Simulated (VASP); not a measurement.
Wanted: the native input for a VASP 6.6.1 run.

| Property | Result |
| --- | --- |
| Task | relaxation of shape and atoms at fixed volume |
| Functional | PBEsol |
| Potentials or basis | VASP PAW PBE potentials, release 64 (Cm, Cu, Si) |
| Cutoff | 600 eV |
| k mesh | 10 × 10 × 8 |
| Occupations | gaussian, width 0.05 eV |
| Spin | collinear spin |
| Starting moments | [7.41, 0.0, 0.0] μB |
| Dipole correction | no |
| Further INCAR settings | ALGO = Normal; EDIFF = 1e-07; IBRION = 2; EDIFFG = -0.01; NSW = 60; ISIF = 4 |

The structure of CmCuSi lies in POSCAR:

```
CmCuSi
1.0
    4.0283342456      0.0000000000      0.0000000000
   -2.0141671228      3.4886397916      0.0000000000
    0.0000000000      0.0000000000      3.9746056802
Cm Cu Si
1 1 1
Direct
    0.0000000000      0.0000000000      0.0000000000
    0.6666666667      0.3333333333      0.5000000000
    0.3333333333      0.6666666667      0.5000000000
```

These files were run (other wordings do the same):

INCAR

```
SYSTEM = CmCuSi
PREC = Accurate
ENCUT = 600
EDIFF = 1E-7
ISMEAR = 0
SIGMA = 0.05
LREAL = .FALSE.
LASPH = .TRUE.
NELM = 150
ALGO = Normal
ISIF = 4
LWAVE = .FALSE.
LCHARG = .FALSE.
ISPIN = 2
MAGMOM = 7.41 0 0
LORBIT = 11
LMAXMIX = 6
GGA = PS
IBRION = 2
NSW = 60
EDIFFG = -0.01
```

KPOINTS

```
regular mesh
0
G
  10 10 8
  0 0 0
```

Potentials or basis: VASP PAW PBE potentials, release 64 (Cm, Cu, Si).

Launch:

```bash
$ cat potpaw_PBE.64/Cm/POTCAR potpaw_PBE.64/Cu/POTCAR potpaw_PBE.64/Si/POTCAR > POTCAR
$ mpirun -np 1 vasp_std > vasp.out
```

It gave:

```
Energy gained by relaxing                             : 1.4 meV/atom
Ionic steps                                           : 10
Pressure after relaxing                               : -1.2 GPa
Net moment                                            : 7.27 μB per cell
Site moments                                          : Cm +6.79; Cu +0.04; Si -0.04 μB
Valence electrons inside the program's atomic spheres : Cm 16.18; Cu 10.10; Si 1.67
```

Caveat: the magnetic or orbital state may not be the lowest; the PAW data sets were made with another functional, which shifts forces and pressure a little.

Run time: 29 min on 1 thread of Intel(R) Xeon(R) Platinum 8259CL CPU @ 2.50GHz (Skylake/Cascade Lake), with other jobs on the host, peak memory 0.39 GiB.
